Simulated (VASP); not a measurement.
A run of VASP 6.6.1 is set up as follows.

POSCAR

```
CdO2
1.0
    3.3657633587      0.0000000000      0.0000000000
   -1.6828816794      2.9148365718      0.0000000000
    0.0000000000      0.0000000000      3.5718329460
Cd O
1 2
Direct
    0.0000000000      0.0000000000      0.0000000000
    0.6666666667      0.3333333333      0.7187693406
    0.3333333333      0.6666666667      0.2812306594
```

INCAR.step1

```
SYSTEM = CdO2
PREC = Accurate
ENCUT = 770
ISMEAR = -1
SIGMA = 0.1
LREAL = .False.
LASPH = .True.
NELM = 120
NBANDS = 23
GGA = PE
ALGO = Normal
EDIFF = 1E-5
LWAVE = .True.
LCHARG = .False.
GGA_COMPAT = .False.
```

INCAR.step2

```
SYSTEM = CdO2
PREC = Accurate
ENCUT = 770
EDIFF = 1E-6
ISMEAR = -1
SIGMA = 0.1
LREAL = .False.
LASPH = .True.
NELM = 120
ALGO = Normal
ISIF = 2
LWAVE = .False.
LCHARG = .False.
METAGGA = R2SCAN
LMIXTAU = .True.
NBANDS = 23
ISTART = 1
GGA_COMPAT = .False.
```

File KPOINTS:

```
regular mesh
0
Gamma
  9 9 6
  0 0 0
```

Potentials or basis: VASP PAW PBE potentials, release 64 (Cd_sv_GW, O).

Launch:

```console
$ cat potpaw_PBE.64/Cd_sv_GW/POTCAR potpaw_PBE.64/O/POTCAR > POTCAR
$ cp INCAR.step1 INCAR
$ mpirun -np 1 vasp_std > vasp.out
$ cp INCAR.step2 INCAR
$ mpirun -np 1 vasp_std > vasp.out
```

Estimate the largest force.

0.004 eV/Å.

Predict the band gap on the k mesh.

zero (bands 16 and 17 overlap by 1.66 eV).

Estimate the pressure.

1.7 GPa.

Forces on the atoms (eV/Å):
```
Cd   0.000  0.000  0.000
O    0.000  0.000 -0.004
O    0.000  0.000  0.004
```

Caveat: the PAW data sets were made with another functional, which shifts forces and pressure a little.

Timing: the r2SCAN single point behind this (3 atoms in its input) took 4.1 min (wall time) on one MPI rank of AMD EPYC 7R13 (Zen 3). The host was shared, so the time is rough.
